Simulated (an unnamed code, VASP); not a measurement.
## One calculation of Al3BP4, two programs

```
B P Al
1.0
     5.25553    0.00000    0.00000
     0.00000    5.25553    0.00000
     0.00000    0.00000    5.25553
B P Al
1 4 3
Direct
  0.00000 0.00000 0.00000
  0.22680 0.22680 0.22680
  0.77320 0.77320 0.22680
  0.77320 0.22680 0.77320
  0.22680 0.77320 0.77320
  0.50000 0.50000 0.00000
  0.50000 0.00000 0.50000
  0.00000 0.50000 0.50000
```

Alike in both runs: task single point; functional PBE0; k mesh 4 × 4 × 4; no spin polarisation.

|  | VASP | unnamed code |
| --- | --- | --- |
| version | VASP 6.6.1 | unnamed code |
| potentials or method | VASP PAW PBE potentials, release 64 (B, P, Al) | plane waves, PAW |
| plane-wave cutoff (eV) | 520 | 420 |
| occupations | gaussian, width 0.01 eV | fixed |
| valence electrons in the cell | 32 | 32 |

```tsv
	VASP	unnamed code	unnamed code less VASP
gap on the k mesh at the Fermi level (eV)	2.47	2.45	-0.019
pressure (GPa)	-0.9	-0.6	+0.30
rms of the force components (eV/Å)	0.033	0.033	+0.0007
```

The unnamed code's warnings: stress exchange threshold loose, stress scf threshold loose.

Run times:

- unnamed code: 60 s of wall time on 4 threads of an Arm Neoverse V1, started by `dft run input.yaml --threads 4 --pin off --max-ram 6451MiB --backend cpu --events-out ev --progress --plain --runs-dir out`.

Each run was timed once on a shared host, so it is rough. A run may also have computed things that aren't shown. The unnamed code was a development build. These times show the scale of the cost.
